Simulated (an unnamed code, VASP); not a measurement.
# One calculation of H, two programs

```
H
1.0
    -1.41019    1.41019    1.93062
     1.41019   -1.41019    1.93062
     1.41019    1.41019   -1.93062
H
2
Direct
  0.90015 0.90015 0.00000
  0.09985 0.09985 0.00000
```

Alike in both runs: functional LDA; k mesh 12 × 12 × 12; occupations gaussian, width 0.02 eV; no spin polarisation.

The unnamed code relaxed the structure, and its values are those at the end. VASP's run is a single point on that final structure, the one shown.

|  | VASP | unnamed code |
| --- | --- | --- |
| version | VASP 6.6.1 | unnamed code |
| potentials or method | VASP PAW LDA potentials, release 64 (H) | scalar-relativistic, plane waves, PAW |
| plane-wave cutoff (eV) | 500 | 420 |
| valence electrons in the cell | 2 | 2 |

VASP gave:

| Item | Value |
| --- | --- |
| gap on the k mesh at the Fermi level (eV) | 7.17 |
| least direct gap on the mesh (eV) | 7.70 |
| pressure (GPa) | -0.3 |
| rms of the force components (eV/Å) | 0.011 |

**Question.** Which values does the unnamed code return?

**Answer.** gap on the k mesh at the Fermi level (eV): 7.18; least direct gap on the mesh (eV): 7.71; pressure (GPa): 0.0; rms of the force components (eV/Å): 0.000.

LDA's correlation is that of Perdew and Zunger in VASP and of Perdew and Wang (1992) in the unnamed code.
